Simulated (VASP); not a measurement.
**Al2Zn: single point with LDA**

The system is Al2Zn.

```
Al Zn
1.0
     2.45973    0.00000    0.00000
    -1.22986    2.13019    0.00000
     0.00000    0.00000    7.27144
Al Zn
2 1
Cartesian
  0.0000 1.4201 2.3866
  1.2299 0.7101 4.8848
  0.0000 0.0000 0.0000
```

```json
{
  "Program": "VASP 6.6.1",
  "Task": "single point",
  "Functional": "LDA",
  "Potentials or basis": "VASP PAW LDA potentials, release 64 (Al, Zn)",
  "Cutoff": "520 eV",
  "k mesh": "18 × 18 × 8",
  "Occupations": "gaussian, width 0.15 eV",
  "Spin": "no spin polarisation",
  "Dipole correction": "no",
  "Further INCAR settings": "ALGO = Fast; EDIFF = 1e-06; NBANDS = 16"
}
```

```
Pressure               : 30.6 GPa
Largest force          : 0.127 eV/Å
Band gap on the k mesh : zero (bands 9 and 10 overlap by 2.80 eV)
```

Forces on the atoms (eV/Å):
```
Al   0.000  0.000  0.127
Al   0.000  0.000 -0.127
Zn   0.000  0.000  0.000
```

Stress tensor (GPa, compression positive):
```
41.83  0.00  0.00
 0.00 41.83  0.00
 0.00  0.00  8.12
```

Levels at points of the mesh, in eV from the Fermi level:
```csv
k point,band 6,band 7,band 8,band 9,band 10,band 11,band 12,band 13
"(0.00, 0.00, 0.00)",-8.53,-7.81,-7.81,-1.80,-0.97,11.31,11.50,15.53
"(0.50, 0.00, 0.00)",-4.76,-4.67,-2.92,-1.83,-1.06,-0.14,5.45,5.69
"(0.00, 0.00, 0.50)",-7.81,-7.81,-6.17,-5.97,4.01,5.08,15.65,15.65
"(0.50, 0.00, 0.50)",-4.85,-4.09,-3.77,-2.66,1.18,1.43,2.23,2.73
```

Run time: 60 s on 1 thread of AMD EPYC 9R45 96-Core Processor (Zen 5) (shared host), peak memory 0.23 GiB.

Caveat: the stress differs along the axes, from 8 to 42 GPa.
